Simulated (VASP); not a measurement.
A run of VASP 6.6.1 is set up as follows.

Contents of INCAR:

```
PREC = Accurate
ENCUT = 600
EDIFF = 1E-7
ISMEAR = -1
SIGMA = 0.02
LREAL = False
LASPH = True
NELM = 120
ALGO = Normal
ISIF = 3
LWAVE = False
LCHARG = False
GGA = PS
IBRION = 2
NSW = 80
EDIFFG = -0.005
GGA_COMPAT = False
NELMIN = 4
```

File KPOINTS:

```
Automatic mesh
0
Gamma
  6 6 4
```

POSCAR

```
SiSn3O8
1.0
    3.3015518476     -3.3094790222      0.0000000000
    3.3015518476      3.3094790222      0.0000000000
    0.0000000000      0.0000000000      6.2206268848
Sn O Si
3 8 1
Direct
    0.5000000000      0.5000000000      0.0000000000
    0.0000000000      0.0000000000      0.7389643282
    0.0000000000      0.0000000000      0.2610356718
    0.1918702135      0.1918702135      0.0000000000
    0.8081297865      0.8081297865      0.0000000000
    0.6826630203      0.3173369797      0.7217645513
    0.3173369797      0.6826630203      0.7217645513
    0.2178759957      0.2178759957      0.5000000000
    0.7821240043      0.7821240043      0.5000000000
    0.6826630203      0.3173369797      0.2782354487
    0.3173369797      0.6826630203      0.2782354487
    0.5000000000      0.5000000000      0.5000000000
```

Potentials or basis: VASP PAW PBE potentials, release 64 (Sn_d, O, Si).

Command:

```bash
$ cat potpaw_PBE.64/Sn_d/POTCAR potpaw_PBE.64/O/POTCAR potpaw_PBE.64/Si/POTCAR > POTCAR
$ mpirun -np 1 vasp_std > vasp.out
```

Problem. What does it give for the relaxed cell?

Solution. a = 4.623 Å, b = 4.623 Å, c = 6.182 Å, α = 90.00°, β = 90.00°, γ = 90.11°.

Problem. What does it give for the space group after relaxing (to 0.1 Å)?

Solution. Cmmm (No. 65).

Problem. Estimate the band gap on the k mesh.

Solution. 1.23 eV.

The path:
| step | energy change (eV) | largest force (eV/Å) | pressure (GPa) | volume (Å³) |
| --- | --- | --- | --- | --- |
| 1 | 0.0000 | 0.0613 | -5.64 | 135.94 |
| 2 | 0.0327 | 0.3329 | 7.61 | 128.25 |
| 3 | -0.0645 | 0.1031 | -0.09 | 132.40 |
| 4 | -0.0645 | 0.1066 | 0.02 | 132.33 |
| 5 | -0.0682 | 0.0458 | 0.09 | 132.09 |
| 6 | -0.0682 | 0.0360 | 0.11 | 132.05 |
| 7 | -0.0685 | 0.0158 | -0.12 | 132.16 |
| 8 | -0.0685 | 0.0156 | -0.09 | 132.14 |
| 9 | -0.0686 | 0.0134 | 0.06 | 132.06 |
| 10 | -0.0686 | 0.0049 | 0.00 | 132.09 |

Caveat: the PAW data sets were made with another functional, which shifts forces and pressure a little; spin-orbit coupling is left out, which moves the levels of the heavy elements.

Cost: the PBEsol cell relaxation behind this (12 atoms in its input) needed 40 min of wall time on one MPI rank of Intel Xeon Platinum 8259CL (Skylake/Cascade Lake). The host was shared, so the time is rough.
